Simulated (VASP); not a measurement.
Si5S:

```
CELL_PARAMETERS angstrom
5.14986 0.00000 0.00000
-2.57493 4.45991 0.00000
0.00000 0.00000 4.72106
ATOMIC_POSITIONS crystal
Si 0.33333 0.66667 0.50000
Si 0.66667 0.33333 0.50000
Si 0.33333 0.66667 0.00000
Si 0.66667 0.33333 0.00000
Si 0.00000 0.00000 0.00000
S 0.00000 0.00000 0.50000
```

The cell was generated, and may not be a known phase.

```yaml
Program: VASP 6.6.1
Task: relaxation of cell and atoms
Functional: PBE
Potentials_or_basis: VASP PAW PBE potentials, release 64 (Si, S)
Cutoff: 600 eV
k_mesh: 6 × 6 × 4
Occupations: gaussian, width 0.1 eV
Spin: no spin polarisation
```

At the start: pressure -6.8 GPa; volume 18.07 Å³/atom.

How do energy, volume and symmetry change on relaxing?

Over 7 steps the energy falls by 204.6 meV/atom and the volume is 15.20 Å³/atom (-15.9 %); space group P6/mmm (No. 191, to 0.1 Å) before and after.

The path:
| step | energy change (eV) | largest force (eV/Å) | pressure (GPa) | volume (Å³) |
| --- | --- | --- | --- | --- |
| 1 | 0.0000 | 0.0000 | -6.75 | 108.43 |
| 2 | -1.1051 | 0.0000 | -4.03 | 96.44 |
| 3 | -1.2242 | 0.0000 | -0.97 | 92.05 |
| 4 | -1.2242 | 0.0000 | -0.65 | 91.72 |
| 5 | -1.2261 | 0.0000 | 0.68 | 90.53 |
| 6 | -1.2269 | 0.0000 | 0.22 | 90.94 |
| 7 | -1.2275 | 0.0000 | -0.03 | 91.19 |

Final structure:
```cif
data_structure
_symmetry_space_group_name_H-M 'P 1'
_symmetry_Int_Tables_number 1
_cell_length_a 4.6054
_cell_length_b 4.6054
_cell_length_c 4.9646
_cell_angle_alpha 90.000
_cell_angle_beta 90.000
_cell_angle_gamma 120.000
_cell_volume 91.19
loop_
_atom_site_label
_atom_site_type_symbol
_atom_site_fract_x
_atom_site_fract_y
_atom_site_fract_z
_atom_site_occupancy
Si1 Si 0.33333 0.66667 0.50000 1
Si2 Si 0.66667 0.33333 0.50000 1
Si3 Si 0.33333 0.66667 0.00000 1
Si4 Si 0.66667 0.33333 0.00000 1
Si5 Si 0.00000 0.00000 0.00000 1
S1 S 0.00000 0.00000 0.50000 1
```

Caveat: the volume moved by over 15 % at a fixed basis, so the end points are rough.

Run time: the PBE cell relaxation behind this (6 atoms in its input) took 1.7 min on one MPI rank of Intel Xeon 6975P-C (Granite Rapids). Launch command: `mpirun -np 1 vasp_std > vasp.out`. The host was shared with other jobs.
